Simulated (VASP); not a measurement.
# Be3Se2O (C222) in VASP: relaxation of cell and atoms with PBE

Aim: the relaxation of cell and atoms of Be3Se2O with PBE.

All numbers are computed with VASP 6.6.1; they aren't measurements. Logs are shortened: lines on timing, memory, paths and dates and some standing lists are left out, and cuts for length are marked.

## Step 1: The cell of the first run

Symmetry: C222, No. 21, orthorhombic system. Conventional cell: a = 5.816 Å, b = 7.337 Å, c = 4.720 Å, α = 90.00°, β = 90.00°, γ = 90.00°. Be (site symmetry 2) has 1 O at 1.32 Å within 1.8 Å. Be (site symmetry 222) has 2 O at 2.36 Å and 4 Be at 2.70 Å and 4 Se at 2.89 Å within 3.1 Å. Se (site symmetry 2) has 2 Be at 1.96 Å and 2 O at 2.44 Å within 2.6 Å. Within 1.8 Å of O (site symmetry 222) lie 2 Be at 1.32 Å.

The cell was generated, and may not be a known phase.

## Step 2: Relaxation of cell and atoms, PBE

INCAR

```
  PREC = Accurate
  ENCUT = 600
  EDIFF = 1E-7
  ISMEAR = 0
  SIGMA = 0.15
  LREAL = F
  LASPH = T
  NELM = 120
  ALGO = Normal
  ISIF = 3
  LWAVE = F
  LCHARG = F
  GGA = PE
  IBRION = 2
  NSW = 36
  EDIFFG = -0.08
  GGA_COMPAT = F
  NELMIN = 4
```

KPOINTS

```
regular mesh
0
Gamma
  3 3 3
```

POSCAR

```
Be3Se2O
1.0
    2.9081051300     -3.6685974500      0.0000000000
    2.9081051300      3.6685974500      0.0000000000
    0.0000000000      0.0000000000      4.7199461100
Be Se O
3 2 1
Direct
    0.7736116200      0.7736116200      0.0000000000
    0.2263883800      0.2263883800      0.0000000000
    0.0000000000      0.0000000000      0.5000000000
    0.0000000000      0.5000000000      0.1425407800
    0.5000000000      0.0000000000      0.8574592200
    0.0000000000      0.0000000000      0.0000000000
```

Potentials or basis: VASP PAW PBE potentials, release 64 (Be, Se, O).

Launch:

```sh
$ cat potpaw_PBE.64/Be/POTCAR potpaw_PBE.64/Se/POTCAR potpaw_PBE.64/O/POTCAR > POTCAR
$ mpirun -np 1 vasp_std > vasp.out
```

OUTCAR:

```text
PREC = Accurate
   ENCUT = 600
   EDIFF = 1E-7
   ISMEAR = 0
   LREAL = F
   LASPH = T
   NELM = 120
   ISIF = 3
   GGA = PE
   IBRION = 2
   NSW = 36
   EDIFFG = -0.08
   NELMIN = 4

 ion  position               nearest neighbor table
   1  0.774  0.774  0.000-   6 1.32   5 1.96   4 1.96
   2  0.226  0.226  0.000-   6 1.32   5 1.96   4 1.96
   3  0.000  0.000  0.500-
   4  0.000  0.500  0.143-   1 1.96   2 1.96
   5  0.500  0.000  0.857-   1 1.96   2 1.96
   6  0.000  0.000  0.000-   1 1.32   2 1.32

  LATTYP: Found a base centered orthorhombic cell.
 ALAT       =     5.8162102600
 B/A-ratio  =     1.2615078500
 C/A-ratio  =     0.8115157291

  Lattice vectors:

 A1 = (   2.9081051300,  -3.6685974500,   0.0000000000)
 A2 = (   2.9081051300,   3.6685974500,   0.0000000000)
 A3 = (   0.0000000000,   0.0000000000,   4.7199461100)

Analysis of symmetry for initial positions (statically):
=====================================================================
 Subroutine PRICEL returns:
 Original cell was already a primitive cell.

 Routine SETGRP: Setting up the symmetry group for a
 base centered orthorhombic supercell.

 Subroutine GETGRP returns: Found  4 space group operations
 (whereof  4 operations were pure point group operations)
 out of a pool of  8 trial point group operations.

The static configuration has the point symmetry D_2 .

Analysis of symmetry for dynamics (positions and initial velocities):
=====================================================================
 Subroutine PRICEL returns:
 Original cell was already a primitive cell.

 Routine SETGRP: Setting up the symmetry group for a
 base centered orthorhombic supercell.

 Subroutine GETGRP returns: Found  4 space group operations
 (whereof  4 operations were pure point group operations)
 out of a pool of  8 trial point group operations.

The dynamic configuration has the point symmetry D_2 .

 Subroutine INISYM returns: Found  4 space group operations
 (whereof  4 operations are pure point group operations),
 and found     1 'primitive' translations

----------------------------------------------------------------------------------------

                                     Primitive cell

  volume of cell :     100.7111

  direct lattice vectors                    reciprocal lattice vectors
     2.908105130 -3.668597450  0.000000000     0.171933262 -0.136291868  0.000000000
     2.908105130  3.668597450  0.000000000     0.171933262  0.136291868  0.000000000
     0.000000000  0.000000000  4.719946110     0.000000000  0.000000000  0.211866826

  length of vectors
     4.681418877  4.681418877  4.719946110     0.219400364  0.219400364  0.211866826

  position of ions in fractional coordinates (direct lattice)
     0.773611620  0.773611620  0.000000000
     0.226388380  0.226388380  0.000000000
     0.000000000  0.000000000  0.500000000
     0.000000000  0.500000000  0.142540780
     0.500000000  0.000000000  0.857459220
     0.000000000  0.000000000  0.000000000

  ion indices of the primitive-cell ions
   primitive index   ion index
                 1           1
                 2           2
                 3           3
                 4           4
                 5           5
                 6           6

----------------------------------------------------------------------------------------

 KPOINTS: regular mesh

Automatic generation of k-mesh.
 Grid dimensions read from file:
 generate k-points for:    3    3    3

 Generating k-lattice:

  Cartesian coordinates                     Fractional coordinates (reciprocal lattice)
     0.057311087 -0.045430623  0.000000000     0.333333333  0.000000000  0.000000000
     0.057311087  0.045430623  0.000000000     0.000000000  0.333333333  0.000000000
     0.000000000  0.000000000  0.070622275     0.000000000  0.000000000  0.333333333

  Length of vectors
     0.073133455  0.073133455  0.070622275

  Shift w.r.t. Gamma in fractional coordinates (k-lattice)
     0.000000000  0.000000000  0.000000000

 Subroutine IBZKPT returns following result:
 ===========================================

 Found      8 irreducible k-points:

 Following reciprocal coordinates:
            Coordinates               Weight
  0.000000  0.000000  0.000000      1.000000
  0.333333 -0.000000  0.000000      4.000000
  0.333333  0.333333  0.000000      2.000000
 -0.333333  0.333333  0.000000      2.000000
  0.000000  0.000000  0.333333      2.000000
  0.333333 -0.000000  0.333333      8.000000
  0.333333  0.333333  0.333333      4.000000
 -0.333333  0.333333  0.333333      4.000000
   k-points           NKPTS =      8   k-points in BZ     NKDIM =      8   number of bands    NBANDS=     16
   number of dos      NEDOS =    301   number of ions     NIONS =      6
   total plane-waves  NPLWV =  64000
   dimension x,y,z NGX =    40 NGY =   40 NGZ =   40
   dimension x,y,z NGXF=    80 NGYF=   80 NGZF=   80
   ions per type =               3   2   1
   NGX,Y,Z   is equivalent  to a cutoff of  14.20, 14.20, 14.09 a.u.
   NGXF,Y,Z  is equivalent  to a cutoff of  28.41, 28.41, 28.18 a.u.
 SYSTEM =  unknown system
   PREC   = accura    normal or accurate (medium, high low for compatibility)
   ISTART =      0    job   : 0-new  1-cont  2-samecut
   ICHARG =      2    charge: 1-file 2-atom 10-const
   ISPIN  =      1    spin polarized calculation?
   LNONCOLLINEAR =      F non collinear calculations
   LSORBIT =      F    spin-orbit coupling
   LASPH  =      T    aspherical Exc in radial PAW
   ENCUT  =  600.0 eV  44.10 Ry    6.64 a.u.   9.35  9.35  9.43*2*pi/ulx,y,z
   NELM   =    120;   NELMIN=  4; NELMDL= -5     # of ELM steps
   EDIFF  = 0.1E-06   stopping-criterion for ELM
   LREAL  =      F    real-space projection
   EDIFFG = -.8E-01   stopping-criterion for IOM
   NSW    =     36    number of steps for IOM
   IBRION =      2    ionic relax: 0-MD 1-quasi-New 2-CG
   NFREE  =      1    steps in history (QN), initial steepest desc. (CG)
   ISIF   =      3    stress and relaxation
   ISYM   =      2    0-nonsym 1-usesym 2-fastsym
   POTIM  = 0.5000    time-step for ionic-motion
   TEBEG  =    0.0;   TEEND  =   0.0 temperature during run
   PSTRESS=    0.0 pullay stress
   NELECT =      24.0000    total number of electrons
   NUPDOWN=      -1.0000    fix difference up-down
   EMIN   =  10.00;   EMAX   =-10.00  energy-range for DOS
   EFERMI =   0.00;   METHOD = LEGACY
   ISMEAR =     0;   SIGMA  =   0.15  broadening in eV -4-tet -1-fermi 0-gaus
   EFERMI_NEDOS =   21; number of points for ismear=-14 and -15
   IALGO  =     38    algorithm
   IMIX   =      4    mixing-type and parameters
     AMIX     =   0.40;   BMIX     =  1.00
     AMIX_MAG =   1.60;   BMIX_MAG =  1.00
  volume/ion in A,a.u.               =      16.79       113.27
  Fermi-wavevector in a.u.,A,eV,Ry     =   1.014969  1.918014 14.016210  1.030162
  Thomas-Fermi vector in A             =   2.148228
   LORBIT       =      0    0 simple, 1 ext, 2 COOP (PROOUT), +10 PAW based schemes
   GGA     = PE    functional components
   LHFCALC =     F    Hartree Fock is set to
   AEXX    =    0.0000 exact exchange contribution
   IVDW    =     0    specifies the selected vdW correction
   LEPSILON=     F    determine dielectric tensor
   LRPA    =     F    only Hartree local field effects (RPA)
 conjugate gradient relaxation of ions
 non-spin polarized calculation
 Gauss-broadening in eV      SIGMA  =   0.15
  energy-cutoff  :      600.00
  volume of cell :      100.71
 maximum number of plane-waves:      3371
 NGX is ok and might be reduce to    40

--------------------------------------- Ionic step        1  -------------------------------------------

 number of electron      23.9999998 magnetization

 Free energy of the ion-electron system (eV)
  ---------------------------------------------------
  ext. energy  EPLUGINS =         0.00000000
  ---------------------------------------------------
  free energy    TOTEN  =       -20.62559495 eV

  energy without entropy =      -20.61437095  energy(sigma->0) =      -20.61998295

------------------------ aborting loop because EDIFF is reached ----------------------------------------

  FORCE on cell =-STRESS in cart. coord.  units (eV):
  Direction    XX          YY          ZZ          XY          YZ          ZX
  --------------------------------------------------------------------------------------
  -------------------------------------------------------------------------------------
  Total       25.8503097     18.2594789     -0.0398250      0.0000000      0.0000000      0.0000000
  in kB      411.2435837    290.4836976     -0.6335615      0.0000000      0.0000000      0.0000000
  external PRESSURE =     233.6979066 kB  Pullay stress =       0.0000000 kB
[... 101 lines left out ...]
  FREE ENERGIE OF THE ION-ELECTRON SYSTEM (eV)
  ---------------------------------------------------
  free  energy   TOTEN  =       -23.2958803075 eV

  energy  without entropy=      -23.2871888530  energy(sigma->0) =      -23.29153458

 E-fermi :   8.2061     XC(G=0): -10.1299

 val. band max:        8.1331295832   @ k =   0.3333   0.3333   0.0000
 cond. band min:       8.3382822237   @ k =   0.3333   0.3333   0.3333
 fundamental gap:      0.2051526405
 Fermi energy:         8.2061084530

 k-point     1 :       0.0000    0.0000    0.0000
  band No.  band energies     occupation
      1     -15.8618      2.00000
      2      -9.9694      2.00000
      3      -7.7913      2.00000
      4      -4.7729      2.00000
      5      -3.0750      2.00000
      6      -1.6664      2.00000
[... 129 lines left out ...]
      3      -7.4227      2.00000
      4      -3.4483      2.00000
      5      -2.2665      2.00000
      6      -0.6020      2.00000
[... 8 lines left out ...]
     15      10.1993      0.00000
     16      11.2260      0.00000

 E-fermi :   4.0558     XC(G=0):  -9.2610

 val. band max:        3.3544716870   @ k =  -0.3333   0.3333   0.0000
 cond. band min:       5.5948007724   @ k =  -0.3333   0.3333   0.3333
 fundamental gap:      2.2403290853
 Fermi energy:         4.0557576991

 k-point     1 :       0.0000    0.0000    0.0000
  band No.  band energies     occupation
      1     -17.1946      2.00000
      2      -9.8997      2.00000
      3      -9.0416      2.00000
      4      -5.4430      2.00000
      5      -4.0210      2.00000
      6      -2.9251      2.00000
[... 129 lines left out ...]
      3      -8.9968      2.00000
      4      -4.9411      2.00000
      5      -3.9740      2.00000
      6      -1.9269      2.00000
[... 8 lines left out ...]
     15       7.7036      0.00000
     16       8.5133      0.00000

[... ionic steps 4 to 17 ...]

--------------------------------------- Ionic step       18  -------------------------------------------

 number of electron      23.9999995 magnetization

------------------------ aborting loop because EDIFF is reached ----------------------------------------
[... 75 lines left out ...]
--------------------------------------- Ionic step       20  -------------------------------------------

 number of electron      23.9999994 magnetization

 Free energy of the ion-electron system (eV)
  ---------------------------------------------------
  ext. energy  EPLUGINS =         0.00000000
  ---------------------------------------------------
  free energy    TOTEN  =       -28.14139191 eV

  energy without entropy =      -28.14139191  energy(sigma->0) =      -28.14139191

 E-fermi :   3.7120     XC(G=0):  -9.1432

 val. band max:        3.0009453848   @ k =   0.3333   0.3333   0.0000
 cond. band min:       5.1579684190   @ k =   0.0000   0.0000   0.0000
 fundamental gap:      2.1570230342
 Fermi energy:         3.7120172946

 k-point     1 :       0.0000    0.0000    0.0000
  band No.  band energies     occupation
      1     -16.8108      2.00000
      2     -10.0736      2.00000
      3      -8.9748      2.00000
      4      -5.1024      2.00000
      5      -3.5955      2.00000
      6      -2.5270      2.00000
[... 174 lines left out ...]
  FREE ENERGIE OF THE ION-ELECTRON SYSTEM (eV)
  ---------------------------------------------------
  free  energy   TOTEN  =       -28.1413919140 eV

  energy  without entropy=      -28.1413919140  energy(sigma->0) =      -28.14139191

 reached required accuracy - stopping structural energy minimisation
```

Wall time 7.8 min (1 thread of Intel Xeon 8481C, shared host); peak memory 0.26 GiB.

What came out:

- Free energy: -28.1414 eV
- Relaxed volume: 15.30 Å³/atom
- Relaxed cell: a = 5.080 Å, b = 5.080 Å, c = 3.628 Å, α = 90.00°, β = 90.00°, γ = 78.64°
- Space group after relaxing (to 0.1 Å): C222 (No. 21)
- Pressure after relaxing: 0.4 GPa
- Largest force after relaxing: 0.055 eV/Å
- Band gap on the k mesh: 2.16 eV (least direct gap 2.74 eV)

Forces in eV/Å, atoms in the order of the input:
```
Be   0.001  0.000  0.000
Be  -0.001  0.000  0.000
Be   0.000  0.000  0.000
Se   0.000  0.000 -0.055
Se   0.000  0.000  0.055
O    0.000  0.000  0.000
```

Final structure:
```cif
data_structure
_symmetry_space_group_name_H-M 'P 1'
_symmetry_Int_Tables_number 1
_cell_length_a 5.0798
_cell_length_b 5.0798
_cell_length_c 3.6276
_cell_angle_alpha 90.000
_cell_angle_beta 90.000
_cell_angle_gamma 78.640
_cell_volume 91.78
loop_
_atom_site_label
_atom_site_type_symbol
_atom_site_fract_x
_atom_site_fract_y
_atom_site_fract_z
_atom_site_occupancy
Be1 Be 0.79884 0.79884 0.00000 1
Be2 Be 0.20116 0.20116 0.00000 1
Be3 Be 0.00000 0.00000 0.50000 1
Se1 Se 0.00000 0.50000 0.40357 1
Se2 Se 0.50000 0.00000 0.59643 1
O1 O 0.00000 0.00000 0.00000 1
```

Levels at points of the mesh, in eV from the valence-band top:
| k point | band 9 | band 10 | band 11 | band 12 | band 13 | band 14 | band 15 | band 16 |
| --- | --- | --- | --- | --- | --- | --- | --- | --- |
| (0.00, 0.00, 0.00) | -1.06 | -0.84 | -0.75 | -0.59 | 2.16 | 3.08 | 3.70 | 4.82 |

Caveat: the k points lie up to 0.58 Å⁻¹ apart in the final cell; a cell axis changed by over 15 % at a fixed basis, so the end point is rough; the relaxation stopped at a loose force limit of 0.08 eV/Å, so its end isn't a converged minimum. A k mesh can miss the band edges.
